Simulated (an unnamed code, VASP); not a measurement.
Hg3P2: VASP beside the unnamed code

The input INCAR:

```
SYSTEM = Hg3P2
PREC = Accurate
ENCUT = 600
EDIFF = 1E-6
ISMEAR = 0
SIGMA = 0.1
LREAL = .False.
LASPH = .True.
NELM = 80
ALGO = Normal
ISIF = 3
LWAVE = .False.
LCHARG = .False.
GGA = PE
IBRION = 2
NSW = 90
EDIFFG = -0.04
```

The input KPOINTS:

```
regular mesh
0
Gamma
  6 6 6
  0 0 0
```

File POSCAR:

```
Hg3P2
1.0
    3.3715986800      1.9465934100      2.7061830100
   -3.3715986800      1.9465934100      2.7061830100
    0.0000000000     -3.8931868100      2.7061830100
Hg P
3 2
Direct
    0.5000000000      0.2500000000      0.7500000000
    0.7500000000      0.5000000000      0.2500000000
    0.2500000000      0.7500000000      0.5000000000
    0.2500000000      0.2500000000      0.2500000000
    0.7500000000      0.7500000000      0.7500000000
```

Input for the unnamed code:

```yaml
crystal:
  lattice:
    - [3.37159868, 1.94659341, 2.70618301]
    - [-3.37159868, 1.94659341, 2.70618301]
    - [0.0, -3.89318681, 2.70618301]
  atoms:
    - { symbol: Hg, position: [0.5, 0.25, 0.75] }
    - { symbol: Hg, position: [0.75, 0.5, 0.25] }
    - { symbol: Hg, position: [0.25, 0.75, 0.5] }
    - { symbol: P, position: [0.25, 0.25, 0.25] }
    - { symbol: P, position: [0.75, 0.75, 0.75] }
basis:
  ecutwfc: 420
kpoints:
  mp_grid: { grid: [6, 6, 6] }
hamiltonian:
  xc: pbe
scf:
  occupations: { method: gaussian, width: 0.1 }
  lower_state_search: "off"
output:
  forces: true
  stress: true
  eigenvalues: true
relax:
  adjacent_minimum: "off"
  f_tol: 0.04
  max_steps: 70
  cell: { stress_tol: 0.4 }
```

Change from the starting cell: species swapped into the Ni3Se2 type (R32, No. 155).

Alike in both runs: task relaxation of cell and atoms; functional PBE; k mesh 6 × 6 × 6; occupations gaussian, width 0.1 eV; no spin polarisation.

```csv
,VASP,unnamed code
version,VASP 6.6.1,unnamed code
potentials or method,"VASP PAW PBE potentials, release 64 (Hg, P), cutoff 600 eV","scalar-relativistic, plane waves, PAW"
valence electrons in the cell,46,70
```

```tsv
	VASP	unnamed code	unnamed code less VASP
gap on the k mesh at the Fermi level, each at its own relaxed structure (eV)	1.76	1.70	-0.059
relaxed volume (Å³/atom)	31.74	31.45	-0.289
relaxed length of the cell vector where the two differ most in proportion (Å)	5.448	5.428	-0.0204
```

VASP's potentials hold 46 valence electrons a cell and the unnamed code's 70, so a difference there can come from the potentials and not from the codes.

Spin-orbit coupling is off throughout. Noted on VASP's run: the volume moved by over 15 %.

Time and hardware:

|  | VASP | unnamed code |
| --- | --- | --- |
| wall time | not given | 295 s |
| run on | 1 core | 1 thread |
| processor | Intel Xeon 6975P-C (Granite Rapids) | Arm Neoverse V1 |
| launch command | `mpirun -np 1 vasp_std > vasp.out` | `dft run input.yaml --threads 1 --pin off --max-ram 2560MiB --backend cpu --events-out ev --progress --plain --runs-dir out` |

Each run was timed once on a host shared with other jobs, which can slow it. The unnamed code's time covers its whole relaxation, of 19 steps. The unnamed code was a development build. These times show the scale of the cost.
